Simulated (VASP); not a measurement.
Set up this calculation in VASP 6.6.1, as the native input.

```
Task                   : single point
Functional             : r2SCAN
Dispersion             : rVV10
Potentials or basis    : VASP PAW PBE potentials, release 64 (Mo_sv, Se)
Cutoff                 : 440 eV
k mesh                 : 12 × 12 × 1
Occupations            : fermi-dirac, width 0.02 eV
Spin                   : no spin polarisation
Dipole correction      : yes
Further INCAR settings : ALGO = Normal; EDIFF = 1e-06; NBANDS = 35
```

MoSe2, a slab with vacuum:

```
Mo Se
1.0
     3.30433    0.00000    0.00000
    -1.65216    2.86163    0.00000
     0.00000    0.00000   44.29545
Mo Se
2 4
Direct
  0.33333 0.66667 0.24202
  0.66667 0.33333 0.39010
  0.66667 0.33333 0.27945
  0.66667 0.33333 0.20462
  0.33333 0.66667 0.42750
  0.33333 0.66667 0.35267
```

One way to write it, as run:

POSCAR

```
MoSe2
1.0
    3.3043263688      0.0000000000      0.0000000000
   -1.6521631844      2.8616305778      0.0000000000
    0.0000000000      0.0000000000     44.2954452752
Mo Se
2 4
Direct
    0.3333333333      0.6666666667      0.2420160535
    0.6666666667      0.3333333333      0.3901031142
    0.6666666667      0.3333333333      0.2794492948
    0.6666666667      0.3333333333      0.2046204590
    0.3333333333      0.6666666667      0.4274987087
    0.3333333333      0.6666666667      0.3526698729
```

INCAR.step1

```
SYSTEM = MoSe2
PREC = Accurate ; ENCUT = 440
ISMEAR = -1 ; SIGMA = 0.02
LREAL = .FALSE. ; LASPH = .TRUE.
NELM = 120 ; LDIPOL = .TRUE.
IDIPOL = 3 ; DIPOL = 0.5 0.5 0.316
NBANDS = 35 ; GGA = PE
ALGO = Normal ; EDIFF = 1E-5
LWAVE = .TRUE. ; LCHARG = .FALSE.
GGA_COMPAT = .FALSE. ; NELMDL = -8
```

INCAR.step2

```
SYSTEM = MoSe2
PREC = Accurate ; ENCUT = 440
EDIFF = 1E-6 ; ISMEAR = -1
SIGMA = 0.02 ; LREAL = .FALSE.
LASPH = .TRUE. ; NELM = 120
ALGO = Normal ; ISIF = 2
LWAVE = .FALSE. ; LCHARG = .FALSE.
LDIPOL = .TRUE. ; IDIPOL = 3
DIPOL = 0.5 0.5 0.316 ; METAGGA = R2SCAN
LMIXTAU = .TRUE. ; LUSE_VDW = .TRUE.
IVDW_NL = 2 ; BPARAM = 11.95
CPARAM = 0.0093 ; NBANDS = 35
ISTART = 1 ; GGA_COMPAT = .FALSE.
```

KPOINTS

```
Automatic mesh
0
G
  12 12 1
  0 0 0
```

Potentials or basis: VASP PAW PBE potentials, release 64 (Mo_sv, Se).

Command:

```sh
$ cat potpaw_PBE.64/Mo_sv/POTCAR potpaw_PBE.64/Se/POTCAR > POTCAR
$ cp INCAR.step1 INCAR
$ mpirun -np 1 vasp_std > vasp.out
$ cp INCAR.step2 INCAR
$ mpirun -np 1 vasp_std > vasp.out
```

Results of the run:

| Item | Value |
| --- | --- |
| Largest force | 0.062 eV/Å |
| Band gap on the k mesh | 1.34 eV (least direct gap 1.54 eV) |

Caveat: the PAW data sets were made with another functional, which shifts forces and pressure a little.

Run time: 56 min on 1 thread of Oxide Virtual Turin-like Processor, on a shared host, peak memory 1.2 GiB.
